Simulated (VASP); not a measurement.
**GaSb: single point with PBEsol**

Crystal: GaSb.

```
Ga Sb
1.0
     0.01581    3.07064    3.04259
     3.07064    0.01581    3.04259
     3.08645    3.08645    0.00000
Ga Sb
1 1
Direct
  0.00077 0.00077 0.99923
  0.24923 0.24923 0.25077
```

| Property | Result |
| --- | --- |
| Program | VASP 6.6.1 |
| Task | single point |
| Functional | PBEsol |
| Potentials or basis | VASP PAW PBE potentials, release 64 (Ga_d, Sb) |
| Cutoff | 500 eV |
| k mesh | 10 × 10 × 10 |
| Occupations | gaussian, width 0.01 eV |
| Spin | no spin polarisation |
| Dipole correction | no |
| Further INCAR settings | ALGO = Normal; EDIFF = 1e-06; NBANDS = 16 |

```
Pressure               : -0.2 GPa
Band gap on the k mesh : 0.02 eV
```

Forces on the atoms (eV/Å):
```
Ga   0.000  0.000 -0.002
Sb   0.000  0.000  0.002
```

Stress tensor (GPa, compression positive):
```
-0.31 -0.39  0.00
-0.39 -0.31  0.00
 0.00  0.00  0.06
```

Levels at points of the mesh, in eV from the valence-band top:
| k point | band 5 | band 6 | band 7 | band 8 | band 9 | band 10 | band 11 | band 12 | band 13 | band 14 |
| --- | --- | --- | --- | --- | --- | --- | --- | --- | --- | --- |
| (0.00, 0.00, 0.00) | -14.96 | -11.51 | -0.08 | -0.06 | 0.00 | 0.02 | 2.70 | 2.72 | 2.79 | 5.60 |
| (0.50, 0.00, 0.00) | -14.96 | -9.87 | -6.40 | -1.25 | -1.15 | 0.27 | 3.64 | 3.71 | 6.27 | 9.24 |
| (0.50, 0.50, 0.00) | -14.96 | -9.04 | -6.82 | -2.69 | -2.58 | 0.76 | 1.12 | 8.61 | 8.66 | 9.95 |
| (0.00, 0.00, 0.50) | -14.96 | -9.90 | -6.41 | -1.17 | -1.13 | 0.37 | 3.70 | 3.73 | 6.32 | 9.15 |
| (0.50, 0.00, 0.50) | -14.96 | -9.07 | -6.86 | -2.59 | -2.58 | 0.84 | 1.16 | 8.61 | 8.62 | 9.93 |

It took 2.7 min on 1 thread of Intel Xeon 8259CL, with other jobs on the host, peak memory 0.29 GiB.

Caveat: semilocal functionals underestimate gaps, and a narrow one can read as zero; the PAW data sets were made with another functional, which shifts forces and pressure a little; spin-orbit coupling is left out, which moves the levels of the heavy elements. A k mesh can miss the band edges.
